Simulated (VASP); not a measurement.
Here is a VASP 6.6.1 calculation.

INCAR

```
ALGO = Normal
EDIFF = 1E-6
ENCUT = 500
GGA = PE
GGA_COMPAT = F
ISIF = 2
ISMEAR = -1
LASPH = T
LCHARG = F
LREAL = F
LWAVE = F
NBANDS = 20
NELM = 120
PREC = Accurate
SIGMA = 0.0166
```

The input KPOINTS:

```
k-points
0
Gamma
  5 5 5
```

File POSCAR:

```
TaBi
1.0
    0.0000000000      2.9443640000      2.9443640000
    2.9443640000      0.0000000000      2.9443640000
    2.9443640000      2.9443640000      0.0000000000
Bi Ta
1 1
Direct
    0.0000000000      0.0000000000      0.0000000000
    0.5000000000      0.5000000000      0.5000000000
```

Potentials or basis: VASP PAW PBE potentials, release 64 (Bi_d, Ta_pv).

Command:

```console
$ cat potpaw_PBE.64/Bi_d/POTCAR potpaw_PBE.64/Ta_pv/POTCAR > POTCAR
$ mpirun -np 1 vasp_std > vasp.out
```

Q: Estimate the pressure.

A: -2.8 GPa.

Q: What does it give for the band gap on the k mesh?

A: Zero (bands 13 and 14 overlap by 0.67 eV).

Caveat: the k points lie up to 0.37 Å⁻¹ apart, too coarse for converged energies and pressures of a metal; spin-orbit coupling is left out, which moves the levels of the heavy elements.

The PBE single point behind this (2 atoms in its input) needed 20 s of wall time on one MPI rank of AMD EPYC 7R43 (Zen 3). The host was shared with other jobs, which can slow a run.
